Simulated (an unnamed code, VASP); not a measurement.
## GaSb in VASP and in the unnamed code

File INCAR:

```
ALGO = Normal
DIPOL = 0.5 0.5 0.500
EDIFF = 1E-6
ENCUT = 400
GGA = PE
GGA_COMPAT = False
IDIPOL = 3
ISIF = 2
ISMEAR = 0
IVDW = 12
LASPH = True
LCHARG = True
LDIPOL = True
LELF = True
LREAL = False
LVACPOTAV = True
LVHAR = True
LWAVE = False
NBANDS = 16
NELM = 120
NELMDL = -8
PREC = Accurate
SIGMA = 0.01
```

Contents of KPOINTS:

```
k-points
0
Gamma
  9 9 1
```

POSCAR

```
GaSb
1.0
    4.2740000000      0.0000000000      0.0000000000
   -2.1370000000      3.7013925758      0.0000000000
    0.0000000000      0.0000000000     28.0000000000
Ga Sb
1 1
Direct
    0.3333333333      0.6666666667      0.5134821429
    0.6666666667      0.3333333333      0.4865178571
```

Input for the unnamed code:

```yaml
crystal:
  lattice:
    - [4.274, 0.0, 0.0]
    - [-2.137, 3.7013925758, 0.0]
    - [0.0, 0.0, 28.0]
  atoms:
    - { symbol: Ga, position: [0.3333333333, 0.6666666667, 0.5134821429] }
    - { symbol: Sb, position: [0.6666666667, 0.3333333333, 0.4865178571] }
  periodic: [true, true, false]
basis:
  ecutwfc: 420
kpoints:
  mp_grid: { grid: [9, 9, 1] }
hamiltonian:
  xc: pbe
  dispersion: d3bj
scf:
  occupations: { method: gaussian, width: 0.01 }
output:
  forces: true
  stress: true
  eigenvalues: true
```

Alike in both runs: task single point; functional PBE; dispersion D3(BJ); k mesh 9 × 9 × 1; occupations gaussian, width 0.01 eV; no spin polarisation.

|  | VASP | unnamed code |
| --- | --- | --- |
| version | VASP 6.6.1 | unnamed code |
| potentials or method | VASP PAW PBE potentials, release 64 (Ga_d, Sb), cutoff 400 eV | scalar-relativistic, plane waves, PAW |
| valence electrons in the cell | 18 | 28 |

```csv
,VASP,unnamed code,unnamed code less VASP
gap on the k mesh at the Fermi level (eV),1.04,1.04,0.000
least direct gap on the mesh (eV),1.17,1.18,+0.015
rms of the force components (eV/Å),0.005,0.015,+0.0096
```

Atom by atom the forces differ by 0.010 eV/Å (rms over components). VASP's potentials hold 18 valence electrons a cell and the unnamed code's 28, so a difference there can come from the potentials and not from the codes.

Spin-orbit coupling is off throughout.

Cost of the runs:

|  | VASP | unnamed code |
| --- | --- | --- |
| wall time | not given | 11 s |
| run on | 1 core | 1 thread |
| processor | Intel Xeon 8259CL | Arm Neoverse V1 |
| launch command | `mpirun -np 1 vasp_std > vasp.out` | `dft run input.yaml --threads 1 --pin off --max-ram 3072MiB --backend cpu --events-out ev --progress --plain --runs-dir out` |

Each run was timed once on a host shared with other jobs, which can slow it. A time includes anything else that the run computed. The unnamed code was a development build. These times show the scale of the cost.
